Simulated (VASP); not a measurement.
Here is a VASP 6.6.1 calculation.

The input INCAR:

```
ALGO = Normal
EDIFF = 1E-6
ENCUT = 520
GGA = PE
ISIF = 2
ISMEAR = 0
LASPH = True
LCHARG = True
LELF = True
LREAL = False
LVHAR = True
LWAVE = False
NBANDS = 58
NELM = 60
PREC = Accurate
SIGMA = 0.05
```

Contents of KPOINTS:

```
k-points
0
Gamma
  1 1 11
```

POSCAR

```
AlNi
1.0
   13.7000000000      0.0000000000      0.0000000000
    0.0000000000     13.4000000000      0.0000000000
    0.0000000000      0.0000000000      4.8186209950
Al Ni
7 7
Direct
    0.5000000000      0.5000000000      0.0000000000
    0.4131971542      0.3463093680      0.3357146145
    0.4131971542      0.6536906320      0.3357146145
    0.3264385552      0.5000000000      0.6642563819
    0.6735614448      0.5000000000      0.3357436181
    0.5868028458      0.3463093680      0.6642853855
    0.5868028458      0.6536906320      0.6642853855
    0.3385729089      0.5000000000      0.1615761702
    0.5807038689      0.3570864644      0.1616070911
    0.5807038689      0.6429135356      0.1616070911
    0.5000000000      0.5000000000      0.5000000000
    0.4192961311      0.3570864644      0.8383929089
    0.4192961311      0.6429135356      0.8383929089
    0.6614270911      0.5000000000      0.8384238298
```

Potentials or basis: VASP PAW PBE potentials, release 64 (Al, Ni).

Command:

```bash
$ cat potpaw_PBE.64/Al/POTCAR potpaw_PBE.64/Ni/POTCAR > POTCAR
$ mpirun -np 1 vasp_std > vasp.out
```

Question: Estimate the band gap on the k mesh.

Answer: Zero (an odd number of electrons rules out a gap without spin polarisation).

Question: Estimate the largest force.

Answer: 0.019 eV/Å.

Forces on the atoms (eV/Å):
```
Al   0.000  0.000  0.000
Al   0.007  0.012 -0.014
Al   0.007 -0.012 -0.014
Al   0.014  0.000  0.014
Al  -0.014  0.000 -0.014
Al  -0.007  0.012  0.014
Al  -0.007 -0.012  0.014
Ni  -0.018  0.000  0.000
Ni   0.009 -0.015  0.000
Ni   0.009  0.015  0.000
Ni   0.000  0.000  0.000
Ni  -0.009 -0.015  0.000
Ni  -0.009  0.015  0.000
Ni   0.018  0.000  0.000
```

Spin polarisation is off, so any magnetic state and its effect on volume and gap are missing.

Time and hardware: the PBE single point behind this (14 atoms in its input) needed 7.3 min on one MPI rank of Intel Xeon 6975P-C (Granite Rapids). The host was shared, so the time is rough.
